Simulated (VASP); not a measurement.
# SnS2 in VASP: single point with PBE+D3(BJ)

Aim: the single point of SnS2 with PBE+D3(BJ).

All numbers are computed with VASP 6.6.1; they aren't measurements. Logs are shortened: lines on timing, memory, paths and dates and some standing lists are left out, and cuts for length are marked.

## (1) The cell of the first run

The cell holds a slab with vacuum, 3 atoms: a = 3.709 Å, b = 3.709 Å, c = 24.320 Å, α = 90.00°, β = 90.00°, γ = 120.00°.

## (2) Single point, PBE+D3(BJ)

Contents of INCAR:

```
ALGO = Normal ; DIPOL = 0.5 0.5 0.373
EDIFF = 1E-6 ; ENCUT = 400
GGA = PE ; GGA_COMPAT = F
IDIPOL = 3 ; ISIF = 2
ISMEAR = 0 ; IVDW = 12
LASPH = T ; LCHARG = F
LDIPOL = T ; LREAL = F
LWAVE = F ; NBANDS = 20
NELM = 120 ; NELMDL = -8
PREC = Accurate ; SIGMA = 0.04
```

Contents of KPOINTS:

```
k-points
0
Gamma
  12 12 1
```

Contents of POSCAR:

```
SnS2
1.0
    3.7094705820      0.0000000000      0.0000000000
   -1.8547352910      3.2124957586      0.0000000000
    0.0000000000      0.0000000000     24.3200000000
S Sn
2 1
Direct
    0.3333333333      0.6666666667      0.3129926182
    0.6666666667      0.3333333333      0.4337341866
    0.0000000000      0.0000000000      0.3733254171
```

Potentials or basis: VASP PAW PBE potentials, release 64 (S, Sn_d).

Command:

```bash
$ cat potpaw_PBE.64/S/POTCAR potpaw_PBE.64/Sn_d/POTCAR > POTCAR
$ mpirun -np 1 vasp_std > vasp.out
```

OUTCAR:

```text
EDIFF = 1E-6
   ENCUT = 400
   GGA = PE
   ISIF = 2
   ISMEAR = 0
   IVDW = 12
   LASPH = T
   LREAL = F
   NELM = 120
   NELMDL = -8
   PREC = Accurate
 IVDW          = 12

 ion  position               nearest neighbor table
   1  0.333  0.667  0.313-   3 2.60   3 2.60   3 2.60
   2  0.667  0.333  0.434-   3 2.60   3 2.60   3 2.60
   3  0.000  0.000  0.373-   1 2.60   1 2.60   1 2.60   2 2.60   2 2.60   2 2.60

  LATTYP: Found a hexagonal cell.
 ALAT       =     3.7094705820
 C/A-ratio  =     6.5561916350

  Lattice vectors:

 A1 = (   3.7094705820,   0.0000000000,   0.0000000000)
 A2 = (  -1.8547352910,   3.2124957586,   0.0000000000)
 A3 = (   0.0000000000,   0.0000000000,  24.3200000000)

Analysis of symmetry for initial positions (statically):
=====================================================================
 Subroutine PRICEL returns:
 Original cell was already a primitive cell.

 Routine SETGRP: Setting up the symmetry group for a
 hexagonal supercell.

 Subroutine GETGRP returns: Found  6 space group operations
 (whereof  6 operations were pure point group operations)
 out of a pool of 24 trial point group operations.

The static configuration has the point symmetry C_3v.

Analysis of symmetry for dynamics (positions and initial velocities):
=====================================================================
 Subroutine PRICEL returns:
 Original cell was already a primitive cell.

 Routine SETGRP: Setting up the symmetry group for a
 hexagonal supercell.

 Subroutine GETGRP returns: Found  6 space group operations
 (whereof  6 operations were pure point group operations)
 out of a pool of 24 trial point group operations.

The dynamic configuration has the point symmetry C_3v.

 Subroutine INISYM returns: Found  6 space group operations
 (whereof  6 operations are pure point group operations),
 and found     1 'primitive' translations

----------------------------------------------------------------------------------------

                                     Primitive cell

  volume of cell :     289.8131

  direct lattice vectors                    reciprocal lattice vectors
     3.709470582  0.000000000  0.000000000     0.269580248  0.155642229  0.000000000
    -1.854735291  3.212495759  0.000000000     0.000000000  0.311284458  0.000000000
     0.000000000  0.000000000 24.320000000     0.000000000  0.000000000  0.041118421

[... 82 lines left out ...]
   NSW    =      0    number of steps for IOM
   IBRION =     -1    ionic relax: 0-MD 1-quasi-New 2-CG
   NFREE  =      0    steps in history (QN), initial steepest desc. (CG)
   ISIF   =      2    stress and relaxation
   ISYM   =      2    0-nonsym 1-usesym 2-fastsym
   POTIM  = 0.5000    time-step for ionic-motion
   TEBEG  =    0.0;   TEEND  =   0.0 temperature during run
   PSTRESS=    0.0 pullay stress
   NELECT =      26.0000    total number of electrons
   NUPDOWN=      -1.0000    fix difference up-down
   EMIN   =  10.00;   EMAX   =-10.00  energy-range for DOS
   EFERMI =   0.00;   METHOD = LEGACY
   ISMEAR =     0;   SIGMA  =   0.04  broadening in eV -4-tet -1-fermi 0-gaus
   EFERMI_NEDOS =   21; number of points for ismear=-14 and -15
   IALGO  =     38    algorithm
   IMIX   =      4    mixing-type and parameters
     AMIX     =   0.40;   BMIX     =  1.00
     AMIX_MAG =   1.60;   BMIX_MAG =  1.00
  volume/ion in A,a.u.               =      96.60       651.92
  Fermi-wavevector in a.u.,A,eV,Ry     =   0.732869  1.384922  7.307656  0.537098
  Thomas-Fermi vector in A             =   1.825438
   LORBIT       =      0    0 simple, 1 ext, 2 COOP (PROOUT), +10 PAW based schemes
   GGA     = PE    functional components
   LHFCALC =     F    Hartree Fock is set to
   AEXX    =    0.0000 exact exchange contribution
   IVDW    =    12    specifies the selected vdW correction
   LEPSILON=     F    determine dielectric tensor
   LRPA    =     F    only Hartree local field effects (RPA)
 non-spin polarized calculation
 Gauss-broadening in eV      SIGMA  =   0.04
  energy-cutoff  :      400.00
  volume of cell :      289.81
 maximum number of plane-waves:      5346
   NGX = 13   NGY = 13   NGZ = 79

 dipolmoment           0.000000      0.000000     -0.000002 electrons x Angstroem

 number of electron      26.0000015 magnetization

 dipolmoment           0.000000      0.000000      0.000337 electrons x Angstroem

 Free energy of the ion-electron system (eV)
  ---------------------------------------------------
  ext. energy  EPLUGINS =         0.00000000
  ---------------------------------------------------
  free energy    TOTEN  =       -13.21267709 eV

  energy without entropy =      -13.21267709  energy(sigma->0) =      -13.21267709

 E-fermi :  -3.9578     XC(G=0):  -2.7060

 val. band max:       -4.1876020849   @ k =   0.1667   0.0000   0.0000
 cond. band min:      -2.5882287772   @ k =   0.5000   0.0000   0.0000
 fundamental gap:      1.5993733077
 Fermi energy:        -3.9577644464

 k-point     1 :       0.0000    0.0000    0.0000
  band No.  band energies     occupation
      1     -24.9013      2.00000
      2     -24.9013      2.00000
      3     -24.8688      2.00000
      4     -24.8444      2.00000
      5     -24.8444      2.00000
      6     -17.4139      2.00000
[... 426 lines left out ...]
     19       4.9958      0.00000
     20       5.0022      0.00000

------------------------ aborting loop because EDIFF is reached ----------------------------------------

 vacuum level on the upper side and lower side of the slab       (xc-potential included)        -0.009        -0.014

 Edisp (eV)   -0.68028

 E8    (eV) :    -0.2983

  FORCE on cell =-STRESS in cart. coord.  units (eV):
  Direction    XX          YY          ZZ          XY          YZ          ZX
  --------------------------------------------------------------------------------------
  -------------------------------------------------------------------------------------
  Total      -0.83469    -0.83469    -0.03154     0.00000    -0.00000     0.00000
  in kB      -4.61441    -4.61441    -0.17439     0.00000    -0.00000     0.00000
  external pressure =       -3.13 kB  Pullay stress =        0.00 kB

 VOLUME and BASIS-vectors are now :
 -----------------------------------------------------------------------------
  energy-cutoff  :      400.00
  volume of cell :      289.81
      direct lattice vectors                 reciprocal lattice vectors
     3.709470582  0.000000000  0.000000000     0.269580248  0.155642229  0.000000000
    -1.854735291  3.212495759  0.000000000     0.000000000  0.311284458  0.000000000
     0.000000000  0.000000000 24.320000000     0.000000000  0.000000000  0.041118421

 POSITION                                       TOTAL-FORCE (eV/Angst)
 -----------------------------------------------------------------------------------
     -0.00000      2.14166      7.61198         0.000000     -0.000000     -0.007775
      1.85474      1.07083     10.54842        -0.000000     -0.000000     -0.008909
      0.00000      0.00000      9.07927        -0.000000      0.000000      0.016684
 -----------------------------------------------------------------------------------
    total drift:                                0.000000      0.000000     -0.000080

  FREE ENERGIE OF THE ION-ELECTRON SYSTEM (eV)
  ---------------------------------------------------
  free  energy   TOTEN  =       -13.8929618335 eV

  energy  without entropy=      -13.8929618335  energy(sigma->0) =      -13.89296183

 vacuum level on the upper side and lower side of the slab         2.593         2.589
```

OSZICAR:

```text
N       E                     dE             d eps       ncg     rms          rms(c)
DAV:   1     0.168394399450E+03    0.16839E+03   -0.98761E+03   912   0.844E+02
DAV:   2     0.691433910896E+01   -0.16148E+03   -0.15717E+03   980   0.213E+02
DAV:   3    -0.131216247196E+02   -0.20036E+02   -0.19938E+02   972   0.864E+01
[... 16 lines left out ...]
DAV:  20    -0.132126687334E+02   -0.65063E-05   -0.43757E-07   876   0.447E-03    0.319E-03
DAV:  21    -0.132126722938E+02   -0.35605E-05   -0.59401E-08   824   0.127E-03    0.124E-03
DAV:  22    -0.132126749728E+02   -0.26790E-05   -0.23657E-08   836   0.700E-04    0.610E-04
DAV:  23    -0.132126765040E+02   -0.15311E-05   -0.13276E-08   808   0.483E-04    0.530E-04
DAV:  24    -0.132126770930E+02   -0.58899E-06   -0.57182E-09   772   0.285E-04
   1 F= -.13892962E+02 E0= -.13892962E+02  d E =-.431222E-17
```

Run time: 81 s. Hardware: 1 thread of Intel Xeon 8481C, shared host; peak memory 0.32 GiB.

Results:

```
Free energy                : -13.8930 eV
Largest force              : 0.017 eV/Å
Band gap on the k mesh     : 1.60 eV (least direct gap 1.82 eV)
Dispersion energy per atom : -0.227 eV
```

Forces on the atoms (eV/Å):
```
S    0.000  0.000 -0.008
S    0.000  0.000 -0.009
Sn   0.000  0.000  0.017
```

Levels at points of the mesh, in eV from the valence-band top:
| k point | band 9 | band 10 | band 11 | band 12 | band 13 | band 14 | band 15 | band 16 | band 17 | band 18 |
| --- | --- | --- | --- | --- | --- | --- | --- | --- | --- | --- |
| (0.00, 0.00, 0.00) | -0.69 | -0.48 | -0.48 | -0.11 | -0.11 | 2.32 | 3.78 | 5.40 | 5.40 | 6.45 |
| (0.50, 0.00, 0.00) | -4.13 | -2.19 | -1.88 | -0.40 | -0.22 | 1.60 | 4.82 | 6.47 | 6.53 | 6.69 |

Caveat: spin-orbit coupling is left out, which moves the levels of the heavy elements.
